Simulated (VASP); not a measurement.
## Ti: single point with LDA

Ti:

```xyz
3
Lattice="4.3398 0.0000 0.0000 -2.1699 3.7584 0.0000 0.0000 0.0000 2.7012" Properties=species:S:1:pos:R:3 pbc="T T T"
Ti    0.0000   -0.1280    0.0000
Ti    0.0000    2.5696    1.3506
Ti    2.1699    1.3168    1.3506
```

This cell differs from its parent crystal: atoms displaced along a vibrational mode, the cell strained.

| Item | Value |
| --- | --- |
| Program | VASP 6.6.1 |
| Task | single point |
| Functional | LDA |
| Potentials or basis | VASP PAW LDA potentials, release 64 (Ti_sv) |
| Cutoff | 520 eV |
| k mesh | 12 × 12 × 14 |
| Occupations | gaussian, width 0.15 eV |
| Spin | no spin polarisation |

```
Pressure               : 12.0 GPa
Largest force          : 1.184 eV/Å
Band gap on the k mesh : zero (bands 18 and 19 overlap by 0.52 eV)
```

Forces on the atoms (eV/Å):
```
Ti   0.000  1.184  0.000
Ti   0.000 -0.404  0.000
Ti   0.000 -0.781  0.000
```

Stress tensor (GPa, compression positive):
```
11.92  0.00  0.00
 0.00 12.91  0.00
 0.00  0.00 11.27
```

Levels at points of the mesh, in eV from the Fermi level:
```tsv
k point	band 16	band 17	band 18	band 19	band 20	band 21
(0.00, 0.00, 0.00)	-0.81	-0.49	-0.48	0.08	0.91	1.46
(0.50, 0.00, 0.00)	-0.92	-0.52	-0.38	0.12	0.71	1.01
(0.00, 0.50, 0.00)	-0.88	-0.81	-0.26	0.35	0.71	1.01
(0.00, 0.00, 0.50)	-1.97	-1.93	-1.55	1.20	1.22	1.47
(0.50, 0.00, 0.50)	-1.58	-0.69	-0.68	0.32	1.01	1.30
(0.00, 0.50, 0.50)	-1.45	-0.73	-0.66	0.42	0.91	1.16
```

Run time: 8.4 min on 1 thread of Intel(R) Xeon(R) 6975P-C (Granite Rapids) (shared host), peak memory 0.36 GiB.

Caveat: the cell differs from its parent crystal (atoms displaced along a vibrational mode, the cell strained); the cell stands under pressure; forces of over 1 eV/Å act on the atoms, so gaps and moduli don't describe the material at rest.
